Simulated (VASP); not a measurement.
# Cu in VASP: further runs, part 2 of 3

VASP 6.6.1. The steps go on from the part before.

## Step 4: Single point, PBEsol

The input, INCAR:

```
SYSTEM = Cu
ALGO = Normal
EDIFF = 1E-6
ENCUT = 600
GGA = PS
GGA_COMPAT = .False.
ISIF = 2
ISMEAR = 0
LASPH = .True.
LCHARG = .True.
LELF = .True.
LREAL = .False.
LVHAR = .True.
LWAVE = .False.
NBANDS = 18
NELM = 120
PREC = Accurate
SIGMA = 0.1
```

The input, KPOINTS:

```
k-points
0
Gamma
  6 6 6
  0 0 0
```

The input, POSCAR:

```
Cu
1.0
    1.2713610626      0.7340206518      4.0525721186
   -1.2713610626      0.7340206518      4.0525721186
    0.0000000000     -1.4680413034      4.0525721186
Cu
2
Direct
    0.2499999127      0.2499999127      0.2499999127
    0.7500000873      0.7500000873      0.7500000873
```

Potentials or basis: VASP PAW PBE potentials, release 64 (Cu).

Started as:

```
$ cat potpaw_PBE.64/Cu/POTCAR > POTCAR
$ mpirun -np 1 vasp_std > vasp.out
```

OUTCAR:

```text
SYSTEM = Cu
   EDIFF = 1E-6
   ENCUT = 600
   GGA = PS
   ISIF = 2
   ISMEAR = 0
   LASPH = .True.
   LREAL = .False.
   NELM = 120
   PREC = Accurate

 ion  position               nearest neighbor table
   1  0.250  0.250  0.250-   2 2.50   2 2.50   2 2.50   2 2.50   2 2.50   2 2.50
   2  0.750  0.750  0.750-   1 2.50   1 2.50   1 2.50   1 2.50   1 2.50   1 2.50

  LATTYP: Found a trigonal (rhomboedric) cell.
 ALAT       =     4.3102767945
 COS(alpha) =     0.8259966988

  Lattice vectors:

 A1 = (   1.2713610626,   0.7340206518,   4.0525721186)
 A2 = (  -1.2713610626,   0.7340206518,   4.0525721186)
 A3 = (   0.0000000000,  -1.4680413034,   4.0525721186)

Analysis of symmetry for initial positions (statically):
=====================================================================
 Subroutine PRICEL returns following result:

  LATTYP: Found a trigonal (rhomboedric) cell.
 ALAT       =     2.5021934099
 COS(alpha) =     0.4836715489

  Lattice vectors:

 A1 = (   0.0000000000,  -1.4680413035,  -2.0262839366)
 A2 = (  -1.2713610626,   0.7340206517,  -2.0262839366)
 A3 = (   1.2713610626,   0.7340206517,  -2.0262881820)

   2 primitive cells build up your supercell.

 Routine SETGRP: Setting up the symmetry group for a
 trigonal (rhombohedral) supercell.

 Subroutine GETGRP returns: Found 12 space group operations
 (whereof 12 operations were pure point group operations)
 out of a pool of 12 trial point group operations.

The static configuration has the point symmetry D_3d.

Analysis of symmetry for dynamics (positions and initial velocities):
=====================================================================
 Subroutine PRICEL returns following result:

  LATTYP: Found a trigonal (rhomboedric) cell.
 ALAT       =     2.5021934099
 COS(alpha) =     0.4836715489

  Lattice vectors:

 A1 = (   0.0000000000,  -1.4680413035,  -2.0262839366)
 A2 = (  -1.2713610626,   0.7340206517,  -2.0262839366)
 A3 = (   1.2713610626,   0.7340206517,  -2.0262881820)

   2 primitive cells build up your supercell.

 Routine SETGRP: Setting up the symmetry group for a
 trigonal (rhombohedral) supercell.

 Subroutine GETGRP returns: Found 12 space group operations
 (whereof 12 operations were pure point group operations)
 out of a pool of 12 trial point group operations.

The dynamic configuration has the point symmetry D_3d.

 Subroutine INISYM returns: Found 12 space group operations
 (whereof 12 operations are pure point group operations),
 and found     2 'primitive' translations

----------------------------------------------------------------------------------------

                                     Primitive cell

  volume of cell :      11.3456

  direct lattice vectors                    reciprocal lattice vectors
     0.000000000 -1.468041303 -2.026283937    -0.000000275 -0.454119988 -0.164504636
[... 26 lines left out ...]
     0.000000000 -0.075686638  0.013708715     0.000000000  0.000000000  0.166666667

  Length of vectors
     0.076918113  0.076918113  0.076918113

  Shift w.r.t. Gamma in fractional coordinates (k-lattice)
     0.000000000  0.000000000  0.000000000

 Subroutine IBZKPT returns following result:
 ===========================================

 Found     32 irreducible k-points:

 Following reciprocal coordinates:
            Coordinates               Weight
  0.000000  0.000000  0.000000      1.000000
  0.166667  0.000000  0.000000      6.000000
  0.333333  0.000000  0.000000      6.000000
  0.500000  0.000000  0.000000      3.000000
  0.166667  0.166667  0.000000      6.000000
  0.333333  0.166667  0.000000     12.000000
[... 16 lines left out ...]
  0.500000  0.500000  0.166667      6.000000
 -0.333333  0.500000  0.166667     12.000000
 [... further k-points ...]
   k-points           NKPTS =     32   k-points in BZ     NKDIM =     32   number of bands    NBANDS=     18
   number of dos      NEDOS =    301   number of ions     NIONS =      2
   total plane-waves  NPLWV =  46656
   dimension x,y,z NGX =    36 NGY =   36 NGZ =   36
   dimension x,y,z NGXF=    72 NGYF=   72 NGZF=   72
   ions per type =               2
   NGX,Y,Z   is equivalent  to a cutoff of  13.89, 13.89, 13.89 a.u.
   NGXF,Y,Z  is equivalent  to a cutoff of  27.77, 27.77, 27.77 a.u.
 SYSTEM =  Cu
   PREC   = accura    normal or accurate (medium, high low for compatibility)
   ISTART =      0    job   : 0-new  1-cont  2-samecut
   ICHARG =      2    charge: 1-file 2-atom 10-const
   ISPIN  =      1    spin polarized calculation?
   LNONCOLLINEAR =      F non collinear calculations
   LSORBIT =      F    spin-orbit coupling
   LASPH  =      T    aspherical Exc in radial PAW
   ENCUT  =  600.0 eV  44.10 Ry    6.64 a.u.   8.61  8.61  8.61*2*pi/ulx,y,z
   NELM   =    120;   NELMIN=  2; NELMDL= -5     # of ELM steps
   EDIFF  = 0.1E-05   stopping-criterion for ELM
   LREAL  =      F    real-space projection
   EDIFFG = 0.1E-04   stopping-criterion for IOM
   NSW    =      0    number of steps for IOM
   IBRION =     -1    ionic relax: 0-MD 1-quasi-New 2-CG
   NFREE  =      0    steps in history (QN), initial steepest desc. (CG)
   ISIF   =      2    stress and relaxation
   ISYM   =      2    0-nonsym 1-usesym 2-fastsym
   POTIM  = 0.5000    time-step for ionic-motion
   TEBEG  =    0.0;   TEEND  =   0.0 temperature during run
   PSTRESS=    0.0 pullay stress
   NELECT =      22.0000    total number of electrons
   NUPDOWN=      -1.0000    fix difference up-down
   EMIN   =  10.00;   EMAX   =-10.00  energy-range for DOS
   EFERMI =   0.00;   METHOD = LEGACY
   ISMEAR =     0;   SIGMA  =   0.10  broadening in eV -4-tet -1-fermi 0-gaus
   EFERMI_NEDOS =   21; number of points for ismear=-14 and -15
   IALGO  =     38    algorithm
   IMIX   =      4    mixing-type and parameters
     AMIX     =   0.40;   BMIX     =  1.00
     AMIX_MAG =   1.60;   BMIX_MAG =  1.00
  volume/ion in A,a.u.               =      11.35        76.56
  Fermi-wavevector in a.u.,A,eV,Ry     =   1.620302  3.061927 35.720448  2.625379
  Thomas-Fermi vector in A             =   2.714263
   LORBIT       =      0    0 simple, 1 ext, 2 COOP (PROOUT), +10 PAW based schemes
   GGA     = PS    functional components
   LHFCALC =     F    Hartree Fock is set to
   AEXX    =    0.0000 exact exchange contribution
   IVDW    =     0    specifies the selected vdW correction
   LEPSILON=     F    determine dielectric tensor
   LRPA    =     F    only Hartree local field effects (RPA)
 non-spin polarized calculation
 Gauss-broadening in eV      SIGMA  =   0.10
  energy-cutoff  :      600.00
  volume of cell :       22.69
 maximum number of plane-waves:       764
 NGX is ok and might be reduce to    36
   NGX = 17   NGY = 17   NGZ = 17

 number of electron      21.9999992 magnetization

 Free energy of the ion-electron system (eV)
  ---------------------------------------------------
  ext. energy  EPLUGINS =         0.00000000
  ---------------------------------------------------
  free energy    TOTEN  =        -8.55463683 eV

  energy without entropy =       -8.55052215  energy(sigma->0) =       -8.55257949

 E-fermi :   7.8018     XC(G=0): -13.1448

 val. band max:        7.7689111612   @ k =   0.5000   0.1667   0.0000
 cond. band min:       7.9021702720   @ k =   0.5000   0.3333   0.1667
 fundamental gap:      0.1332591108
 Fermi energy:         7.8017625475

 k-point     1 :       0.0000    0.0000    0.0000
  band No.  band energies     occupation
      1      -1.7934      2.00000
      2       2.6237      2.00000
      3       4.6973      2.00000
      4       4.6973      2.00000
      5       4.7007      2.00000
      6       4.7007      2.00000
[... 481 lines left out ...]
      5       4.7941      2.00000
      6       5.1019      2.00000
[... 10 lines left out ...]
     17      23.9836      0.00000
     18      26.7857      0.00000

 [... further k-points ...]

------------------------ aborting loop because EDIFF is reached ----------------------------------------

  FORCE on cell =-STRESS in cart. coord.  units (eV):
  Direction    XX          YY          ZZ          XY          YZ          ZX
  --------------------------------------------------------------------------------------
  -------------------------------------------------------------------------------------
  Total        0.1006170      0.1006170      0.1295843      0.0000000      0.0000000      0.0000000
  in kB        7.1043274      7.1043274      9.1496338      0.0000000      0.0000000      0.0000000
  external PRESSURE =       7.7860962 kB  Pullay stress =       0.0000000 kB

 VOLUME and BASIS-vectors are now :
 -----------------------------------------------------------------------------
  energy-cutoff  :      600.00
  volume of cell :       22.69
      direct lattice vectors                 reciprocal lattice vectors
     1.271361063  0.734020652  4.052572119     0.393279309  0.227059915  0.082252289
    -1.271361063  0.734020652  4.052572119    -0.393279309  0.227059915  0.082252289
     0.000000000 -1.468041303  4.052572119     0.000000000 -0.454119830  0.082252289

 POSITION                                       TOTAL-FORCE (eV/Angst)
 -----------------------------------------------------------------------------------
      0.00000      0.00000      3.03943         0.000000     -0.000000      0.000000
      0.00000      0.00000      9.11829         0.000000      0.000000     -0.000000
 -----------------------------------------------------------------------------------
    total drift:                                0.000000     -0.000000      0.000000

  FREE ENERGIE OF THE ION-ELECTRON SYSTEM (eV)
  ---------------------------------------------------
  free  energy   TOTEN  =        -8.5546368297 eV

  energy  without entropy=       -8.5505221451  energy(sigma->0) =       -8.55257949
```

Run time: 23 s. Hardware: 1 thread of Intel Xeon Platinum 8488C (Sapphire Rapids), shared host; peak memory 0.2 GiB.

What came out:

- Free energy: -8.5546 eV
- Pressure: 0.8 GPa
- Band gap on the k mesh: zero (bands 11 and 12 overlap by 5.52 eV)

Caveat: the k points lie up to 0.48 Å⁻¹ apart, too coarse for converged energies and pressures of a metal; the PAW data sets were made with another functional, which shifts forces and pressure a little.

[end of part 2 of 3]
